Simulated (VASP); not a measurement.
Write the native input for VASP 6.6.1 that does the following.

* Task: single point
* Functional: r2SCAN
* Potentials or basis: VASP PAW PBE potentials, release 64 (Ti_sv)
* Cutoff: 520 eV
* k mesh: 18 × 18 × 10
* Occupations: methfessel-paxton, width 0.05 eV
* Spin: no spin polarisation
* Dipole correction: no
* Further INCAR settings: ALGO = Normal; EDIFF = 1e-06; NBANDS = 19

Crystal: Ti.

```
Ti
1.0
     3.25795    0.00000    0.00000
    -1.62897    2.54186    0.00000
     0.00000    0.00000    4.47607
Ti
2
Cartesian
  0.0000 1.6946 1.1190
  1.6290 0.8473 3.3571
```

This cell differs from its parent crystal: normal strain along x +0.1100, normal strain along z -0.0350.

The input as run:

POSCAR

```
Ti
1.0
    3.2579476360      0.0000000000      0.0000000000
   -1.6289738180      2.5418607360      0.0000000000
    0.0000000000      0.0000000000      4.4760739230
Ti
2
Direct
    0.3333333333      0.6666666667      0.2500000000
    0.6666666667      0.3333333333      0.7500000000
```

INCAR.step1

```
SYSTEM = Ti
PREC     = Accurate       ! precision mode
ENCUT    = 520            ! plane-wave cutoff, eV
ISMEAR   = 1              ! smearing method
SIGMA    = 0.05           ! smearing width, eV
LREAL    = .False.        ! projectors in reciprocal space
LASPH    = .True.         ! aspherical terms in the spheres
NELM     = 80             ! most SCF steps
NBANDS   = 19             ! bands
GGA      = PE             ! functional
ALGO     = Normal         ! electronic algorithm
EDIFF    = 1E-4           ! SCF threshold, eV
LWAVE    = .True.         ! write WAVECAR
LCHARG   = .False.        ! write CHGCAR
```

INCAR.step2

```
SYSTEM = Ti
PREC     = Accurate       ! precision mode
ENCUT    = 520            ! plane-wave cutoff, eV
EDIFF    = 1E-6           ! SCF threshold, eV
ISMEAR   = 1              ! smearing method
SIGMA    = 0.05           ! smearing width, eV
LREAL    = .False.        ! projectors in reciprocal space
LASPH    = .True.         ! aspherical terms in the spheres
NELM     = 80             ! most SCF steps
ALGO     = Normal         ! electronic algorithm
ISIF     = 2              ! what is computed and relaxed
LWAVE    = .False.        ! write WAVECAR
LCHARG   = .False.        ! write CHGCAR
METAGGA  = R2SCAN         ! meta-GGA
LMIXTAU  = .True.       
NBANDS   = 19             ! bands
ISTART   = 1
```

KPOINTS

```
regular mesh
0
Gamma
  18 18 10
  0 0 0
```

Potentials or basis: VASP PAW PBE potentials, release 64 (Ti_sv).

The run is started by

```console
$ cat potpaw_PBE.64/Ti_sv/POTCAR > POTCAR
$ cp INCAR.step1 INCAR
$ mpirun -np 1 vasp_std > vasp.out
$ cp INCAR.step2 INCAR
$ mpirun -np 1 vasp_std > vasp.out
```

It gave:

- Pressure: -6.5 GPa
- Largest force: 0.459 eV/Å
- Band gap on the k mesh: zero (bands 12 and 13 overlap by 1.37 eV)

Caveat: the cell differs from its parent crystal (normal strain along x +0.1100, normal strain along z -0.0350); the stress differs along the axes, from -12 to -2 GPa; the PAW data sets were made with another functional, which shifts forces and pressure a little.

Run time: 9.7 min on 1 thread of Intel(R) Xeon(R) Platinum 8559C (Emerald Rapids), on a shared host, peak memory 0.41 GiB.
